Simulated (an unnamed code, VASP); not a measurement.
## Two plane-wave programs on SrHf

```xyz
2
Lattice="0.0000 3.1542 3.1542 3.1542 0.0000 3.1542 3.1542 3.1542 0.0000" Properties=species:S:1:pos:R:3 pbc="T T T"
Sr    0.0000    0.0000    0.0000
Hf    4.7313    4.7313    4.7313
```

Alike in both runs: task relaxation of cell and atoms; functional PBE; k mesh 6 × 6 × 6; occupations gaussian, width 0.1 eV; no spin polarisation.

|  | VASP | unnamed code |
| --- | --- | --- |
| version | VASP 6.6.1 | unnamed code |
| potentials or method | VASP PAW PBE potentials, release 64 (Sr_sv, Hf_pv), cutoff 500 eV | scalar-relativistic, plane waves, PAW |
| valence electrons in the cell | 20 | 36 |

```csv
,VASP,unnamed code,unnamed code less VASP
"gap on the k mesh at the Fermi level, each at its own relaxed structure (eV)",none,none,-
relaxed volume (Å³/atom),43.92,43.05,-0.870
relaxed cell length with the largest relative difference (Å),4.990,4.956,-0.0332
```

A gap of «none» marks a metal or a gap that the smearing closes. VASP's potentials hold 20 valence electrons a cell and the unnamed code's 36, so a difference there can come from the potentials and not from the codes.

Neither program's run includes spin-orbit coupling. Noted on VASP's run: the volume moved by over 15 %.

Cost of the runs:

- unnamed code: 13 s of wall time on 1 thread of an Arm Neoverse V2, started by `dft run input.yaml --threads 1 --pin off --max-ram 2048MiB --backend cpu --events-out ev --progress --plain --runs-dir out`.

Each time is that of a single run on a shared host, so it is rough. The unnamed code's time covers its whole relaxation, of 5 steps. The unnamed code was a development build.
